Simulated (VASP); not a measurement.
Wanted: the native input for a VASP 6.6.1 run.

```yaml
Task: single point
Functional: r2SCAN
Potentials_or_basis: VASP PAW PBE potentials, release 64 (Zn, W_sv)
Cutoff: 550 eV
k_mesh: 10 × 10 × 10
Occupations: methfessel-paxton, width 0.1146 eV
Spin: no spin polarisation
Dipole_correction: no
Further_INCAR_settings: ALGO = Normal; EDIFF = 1e-06; NBANDS = 20
```

The system is ZnW.

```
Zn W
1.0
     0.00000    2.30115    2.30115
     2.30115    0.00000    2.30115
     2.30115    2.30115    0.00000
Zn W
1 1
Cartesian
  0.0000 0.0000 0.0000
  2.3012 2.3012 2.3012
```

One way to write it, as run:

POSCAR

```
ZnW
1.0
    0.0000000000      2.3011537700      2.3011537700
    2.3011537700      0.0000000000      2.3011537700
    2.3011537700      2.3011537700      0.0000000000
Zn W
1 1
Direct
    0.0000000000      0.0000000000      0.0000000000
    0.5000000000      0.5000000000      0.5000000000
```

INCAR.step1

```
SYSTEM = ZnW
PREC = Accurate
ENCUT = 550
ISMEAR = 1
SIGMA = 0.1146
LREAL = .False.
LASPH = .True.
NELM = 120
NBANDS = 20
GGA = PE
ALGO = Normal
EDIFF = 1E-5
LWAVE = .True.
LCHARG = .False.
GGA_COMPAT = .False.
```

INCAR.step2

```
SYSTEM = ZnW
PREC = Accurate
ENCUT = 550
EDIFF = 1E-6
ISMEAR = 1
SIGMA = 0.1146
LREAL = .False.
LASPH = .True.
NELM = 120
ALGO = Normal
ISIF = 2
LWAVE = .False.
LCHARG = .True.
METAGGA = R2SCAN
LMIXTAU = .True.
LELF = .True.
LVHAR = .True.
NBANDS = 20
ISTART = 1
GGA_COMPAT = .False.
```

KPOINTS

```
Automatic mesh
0
Gamma
  10 10 10
  0 0 0
```

Potentials or basis: VASP PAW PBE potentials, release 64 (Zn, W_sv).

Launch:

```console
$ cat potpaw_PBE.64/Zn/POTCAR potpaw_PBE.64/W_sv/POTCAR > POTCAR
$ cp INCAR.step1 INCAR
$ mpirun -np 1 vasp_std > vasp.out
$ cp INCAR.step2 INCAR
$ mpirun -np 1 vasp_std > vasp.out
```

Results of the run:

* Pressure: 90.0 GPa
* Band gap on the k mesh: zero (bands 13 and 14 overlap by 3.19 eV)

Caveat: the cell stands under pressure; the PAW data sets were made with another functional, which shifts forces and pressure a little; spin-orbit coupling is left out, which moves the levels of the heavy elements.

Wall time 2.2 min on 1 thread of Intel Xeon 8481C, on a shared host, peak memory 0.18 GiB.
